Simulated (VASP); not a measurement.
The system is BePd.

```
CELL_PARAMETERS angstrom
2.81300 0.00000 0.00000
0.00000 2.81300 0.00000
0.00000 0.00000 2.81300
ATOMIC_POSITIONS crystal
Be 0.00000 0.00000 0.00000
Pd 0.50000 0.50000 0.50000
```

```yaml
Program: VASP 6.6.1
Task: relaxation of cell and atoms
Functional: LDA
Potentials_or_basis: VASP PAW LDA potentials, release 64 (Be, Pd)
Cutoff: 600 eV
k_mesh: 14 × 14 × 14
Occupations: gaussian, width 0.1 eV
Spin: no spin polarisation
```

At the start: pressure -7.6 GPa; volume 11.13 Å³/atom.

Q: How do energy, volume and symmetry change on relaxing?

A: Over 3 steps the energy falls by 10.7 meV/atom and the volume is 10.69 Å³/atom (-3.9 %); space group Pm-3m (No. 221, to 0.1 Å) before and after.

Step by step:
```csv
step,energy change (eV),largest force (eV/Å),pressure (GPa),volume (Å³)
1,0.0000,0.0000,-7.55,22.26
2,-0.0023,0.0000,8.24,20.61
3,-0.0214,0.0000,-0.05,21.39
```

Final structure:
```
Be Pd
1.0
     2.77580    0.00000    0.00000
     0.00000    2.77580    0.00000
     0.00000    0.00000    2.77580
Be Pd
1 1
Direct
  0.00000 0.00000 0.00000
  0.50000 0.50000 0.50000
```

The LDA cell relaxation behind this (2 atoms in its input) took 35 s of wall time on one MPI rank of Intel Xeon 8481C. Launch command: `mpirun -np 1 vasp_std > vasp.out`. The host was shared, so the time is rough.
